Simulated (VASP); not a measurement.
Set up this calculation in VASP 6.6.1, as the native input.

| Property | Result |
| --- | --- |
| Task | single point |
| Functional | PBE |
| Potentials or basis | VASP PAW PBE potentials, release 64 (As) |
| Cutoff | 400 eV |
| k mesh | 12 × 12 × 1 |
| Occupations | gaussian, width 0.04 eV |
| Spin | no spin polarisation |
| Dipole correction | yes |
| Further INCAR settings | ALGO = Normal; EDIFF = 1e-06; NBANDS = 12; NELMDL = -8 |

The structure of As lies in POSCAR:

```
As
1.0
    3.5953302845      0.0000000000      0.0000000000
   -1.7976651423      3.1136473614      0.0000000000
    0.0000000000      0.0000000000     22.4800000000
As
2
Direct
    0.0000000000      0.0000000000      0.6007127356
    0.6666666667      0.3333333333      0.6625186871
```

These files were run (other wordings do the same):

INCAR

```
  PREC = Accurate
  ENCUT = 400
  EDIFF = 1E-6
  ISMEAR = 0
  SIGMA = 0.04
  LREAL = F
  LASPH = T
  NELM = 120
  ALGO = Normal
  ISIF = 2
  LWAVE = F
  LCHARG = F
  LDIPOL = T
  IDIPOL = 3
  DIPOL = 0.5 0.5 0.632
  GGA = PE
  NBANDS = 12
  GGA_COMPAT = F
  NELMDL = -8
```

KPOINTS

```
regular mesh
0
Gamma
  12 12 1
```

Potentials or basis: VASP PAW PBE potentials, release 64 (As).

The run is started by

```sh
$ cat potpaw_PBE.64/As/POTCAR > POTCAR
$ mpirun -np 1 vasp_std > vasp.out
```

It gave:

The largest force is 0.143 eV/Å and the band gap on the k mesh is 1.63 eV (least direct gap 1.98 eV).

Run time: 110 s on 1 thread of Intel(R) Xeon(R) Processor (Emerald Rapids), on a shared host, peak memory 0.27 GiB.
